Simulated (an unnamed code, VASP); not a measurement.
**KCl in VASP and in the unnamed code**

```
CELL_PARAMETERS angstrom
3.63400 0.00000 0.00000
0.00000 3.63400 0.00000
0.00000 0.00000 3.67034
ATOMIC_POSITIONS crystal
K 0.00000 0.00000 0.00000
Cl 0.50000 0.50000 0.50000
```

Change from the starting cell: zz strain of +1 %, crystal datasets.

Alike in both runs: task electric field gradients; functional PBEsol; k mesh 7 × 7 × 7; occupations fermi-dirac, width 0.02 eV; no spin polarisation.

|  | VASP | unnamed code |
| --- | --- | --- |
| version | VASP 6.6.1 | unnamed code |
| potentials or method | VASP PAW PBE potentials, release 64 (K_sv, Cl), cutoff 400 eV | all-electron PAW with datasets made for the crystal, scalar-relativistic |

The unnamed code gave:

- gap on the k mesh at the Fermi level (eV): 5.33
- pressure (GPa): 2.0
- traceless stress, the component that is largest in VASP (GPa): -0.33
- size of Vzz on the site where it differs most (V/Å²): 2.6

Problem. Estimate VASP's values.

Solution. gap on the k mesh at the Fermi level (eV): 5.32; pressure (GPa): 2.1; traceless stress, the component that is largest in VASP (GPa): -0.33; size of Vzz on the site where it differs most (V/Å²): 2.6.

VASP's potentials were made for PBE, not for PBEsol. The unnamed code ran all-electron here, and VASP with PAW potentials.

Time and hardware:

- unnamed code: 3.5 s of wall time on 1 thread of an Arm Neoverse V2, started by `dft run input.yaml --threads 1 --pin off --max-ram 3072MiB --backend cpu --events-out ev --progress --plain --runs-dir out`.

Each run was timed once on a shared host, so it is rough. A run may also have computed things that aren't shown. The unnamed code was a development build.
